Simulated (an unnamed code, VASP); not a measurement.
## One calculation of TaSi2, two programs

File POSCAR:

```
TaSi2
1.0
    4.7686266500      0.0000000000      0.0000000000
   -2.3843133300      4.1297518200      0.0000000000
    0.0000000000      0.0000000000      6.5214099500
Ta Si
3 6
Direct
    0.0000000000      0.5000000000      0.1666666700
    0.5000000000      0.5000000000      0.8333333300
    0.5000000000      0.0000000000      0.5000000000
    0.8413836500      0.6827673000      0.5000000000
    0.1586163500      0.8413836500      0.8333333300
    0.6827673000      0.8413836500      0.1666666700
    0.1586163500      0.3172327000      0.5000000000
    0.8413836500      0.1586163500      0.8333333300
    0.3172327000      0.1586163500      0.1666666700
```

INCAR.step1

```
ALGO     = Normal         # electronic algorithm
EDIFF    = 1E-4           # SCF threshold, eV
ENCUT    = 520            # plane-wave cutoff, eV
GGA      = PE             # functional
ISMEAR   = 0              # smearing method
LASPH    = True           # aspherical terms in the spheres
LCHARG   = False          # write CHGCAR
LREAL    = False          # projectors in reciprocal space
LWAVE    = True           # write WAVECAR
NBANDS   = 38             # bands
NELM     = 100            # most SCF steps
PREC     = Accurate       # precision mode
SIGMA    = 0.1            # smearing width, eV
```

The input INCAR.step2:

```
ALGO     = Normal         # electronic algorithm
EDIFF    = 1E-6           # SCF threshold, eV
ENCUT    = 520            # plane-wave cutoff, eV
ISIF     = 2              # what is computed and relaxed
ISMEAR   = 0              # smearing method
ISTART   = 1            
LASPH    = True           # aspherical terms in the spheres
LCHARG   = False          # write CHGCAR
LMIXTAU  = True         
LREAL    = False          # projectors in reciprocal space
LWAVE    = False          # write WAVECAR
METAGGA  = R2SCAN         # meta-GGA
NBANDS   = 38             # bands
NELM     = 100            # most SCF steps
PREC     = Accurate       # precision mode
SIGMA    = 0.1            # smearing width, eV
```

The input KPOINTS:

```
k-points
0
Gamma
  6 6 4
```

Input for the unnamed code:

```yaml
crystal:
  lattice:
    - [4.76862665, 0.0, 0.0]
    - [-2.38431333, 4.12975182, 0.0]
    - [0.0, 0.0, 6.52140995]
  atoms:
    - { symbol: Ta, position: [0.0, 0.5, 0.16666667] }
    - { symbol: Ta, position: [0.5, 0.5, 0.83333333] }
    - { symbol: Ta, position: [0.5, 0.0, 0.5] }
    - { symbol: Si, position: [0.84138365, 0.6827673, 0.5] }
    - { symbol: Si, position: [0.15861635, 0.84138365, 0.83333333] }
    - { symbol: Si, position: [0.6827673, 0.84138365, 0.16666667] }
    - { symbol: Si, position: [0.15861635, 0.3172327, 0.5] }
    - { symbol: Si, position: [0.84138365, 0.15861635, 0.83333333] }
    - { symbol: Si, position: [0.3172327, 0.15861635, 0.16666667] }
basis:
  ecutwfc: 500
kpoints:
  mp_grid: { grid: [6, 6, 4] }
hamiltonian:
  xc: r2scan
  pseudopotentials: { kind: paw, paw: { folder: soft_1 } }
scf:
  occupations: { method: gaussian, width: 0.1 }
output:
  forces: true
  stress: true
  eigenvalues: true
```

Alike in both runs: task single point; functional r2SCAN; k mesh 6 × 6 × 4; occupations gaussian, width 0.1 eV; no spin polarisation.

```csv
,VASP,unnamed code
version,VASP 6.6.1,unnamed code
potentials or method,"VASP PAW PBE potentials, release 64 (Ta_pv, Si)","scalar-relativistic, plane waves, PAW"
plane-wave cutoff (eV),520,500
valence electrons in the cell,57,63
```

The unnamed code gave:

```
gap on the k mesh at the Fermi level (eV)                     : none
pressure (GPa)                                                : 2.2
traceless stress, the component that is largest in VASP (GPa) : 1.65
rms of the force components (eV/Å)                            : 0.005
```

Q: Estimate VASP's values.

A: gap on the k mesh at the Fermi level (eV): none; pressure (GPa): 2.4; traceless stress, the component that is largest in VASP (GPa): 1.57; rms of the force components (eV/Å): 0.010.

VASP's potentials were made for PBE, not for r2SCAN. Atom by atom the forces differ by 0.004 eV/Å (rms over components). A gap of «none» marks a metal or a gap that the smearing closes. With one functional, cell and mesh, what is left measures potentials, basis and numerics. VASP's potentials hold 57 valence electrons a cell and the unnamed code's 63, so a difference there can come from the potentials and not from the codes.

Neither program's run includes spin-orbit coupling.

Run times:

|  | unnamed code | VASP |
| --- | --- | --- |
| wall time | 2.1 s | not given |
| run on | 8 threads | 1 core |
| processor | Intel Xeon 6975P-C (Granite Rapids) | virtual AMD Turin |
| launch command | `dft run input.yaml --threads 8 --pin off --max-ram 24576MiB --backend cpu --events-out ev --progress --plain --runs-dir out` | `mpirun -np 1 vasp_std > vasp.out` |

Each time is that of a single run on a shared host, so it is rough. A run may also have computed things that aren't shown. The unnamed code was a development build. These times show the scale of the cost.
